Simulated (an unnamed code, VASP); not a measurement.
**Y2AlN3 in VASP and in the unnamed code**

The input INCAR:

```
PREC     = Accurate       # precision mode
ENCUT    = 600            # plane-wave cutoff, eV
EDIFF    = 1E-7           # SCF threshold, eV
ISMEAR   = 0              # smearing method
SIGMA    = 0.1            # smearing width, eV
LREAL    = F              # projectors in reciprocal space
LASPH    = T              # aspherical terms in the spheres
NELM     = 80             # most SCF steps
ALGO     = Normal         # electronic algorithm
ISIF     = 3              # what is computed and relaxed
LWAVE    = F              # write WAVECAR
LCHARG   = F              # write CHGCAR
GGA      = PE             # functional
IBRION   = 2              # ionic algorithm
NSW      = 90             # ionic steps
EDIFFG   = -0.04          # ionic threshold
```

The input KPOINTS:

```
regular mesh
0
Gamma
  3 3 4
```

File POSCAR:

```
Y2AlN3
1.0
    5.8203481300      0.0000000000      0.0000000000
   -2.9101740600      5.0405693400      0.0000000000
    0.0000000000      0.0000000000      3.9358021600
Y Al N
2 1 3
Direct
    0.3333333300      0.6666666700      0.1187464800
    0.6666666700      0.3333333300      0.8812535200
    0.0000000000      0.0000000000      0.5000000000
    0.3392844600      0.0000000000      0.5000000000
    0.0000000000      0.3392844600      0.5000000000
    0.6607155400      0.6607155400      0.5000000000
```

Input for the unnamed code:

```yaml
crystal:
  lattice:
    - [5.82034813, 0.0, 0.0]
    - [-2.91017406, 5.04056934, 0.0]
    - [0.0, 0.0, 3.93580216]
  atoms:
    - { symbol: "Y", position: [0.33333333, 0.66666667, 0.11874648] }
    - { symbol: "Y", position: [0.66666667, 0.33333333, 0.88125352] }
    - { symbol: Al, position: [0.0, 0.0, 0.5] }
    - { symbol: "N", position: [0.33928446, 0.0, 0.5] }
    - { symbol: "N", position: [0.0, 0.33928446, 0.5] }
    - { symbol: "N", position: [0.66071554, 0.66071554, 0.5] }
basis:
  ecutwfc: 420
kpoints:
  mp_grid: { grid: [3, 3, 4] }
hamiltonian:
  xc: pbe
scf:
  occupations: { method: gaussian, width: 0.1 }
  lower_state_search: "off"
output:
  forces: true
  stress: true
  eigenvalues: true
relax:
  adjacent_minimum: "off"
  f_tol: 0.04
  max_steps: 70
  cell: { stress_tol: 0.4 }
```

Alike in both runs: task relaxation of cell and atoms; functional PBE; k mesh 3 × 3 × 4; occupations gaussian, width 0.1 eV; no spin polarisation.

|  | VASP | unnamed code |
| --- | --- | --- |
| version | VASP 6.6.1 | unnamed code |
| potentials or method | VASP PAW PBE potentials, release 64 (Y_sv, Al, N) | scalar-relativistic, plane waves, PAW |
| plane-wave cutoff (eV) | 600 | 420 |
| valence electrons in the cell | 40 | 40 |

```csv
,VASP,unnamed code,unnamed code less VASP
"gap on the k mesh at the Fermi level, each at its own relaxed structure (eV)",1.72,1.74,+0.027
relaxed volume (Å³/atom),14.42,14.49,+0.071
relaxed length of the cell vector where the two differ most in proportion (Å),3.208,3.214,+0.0055
```

Noted on VASP's run: the volume moved by over 15 %.

Time and hardware:

- unnamed code: 27 s of wall time on 1 thread of an Intel Xeon Platinum 8488C (Sapphire Rapids), started by `dft run input.yaml --threads 1 --pin off --max-ram 2560MiB --backend cpu --events-out ev --progress --plain --runs-dir out`.

Each run was timed once on a host shared with other jobs, which can slow it. The unnamed code's time covers its whole relaxation, of 8 steps. The unnamed code was a development build. These times show the scale of the cost.
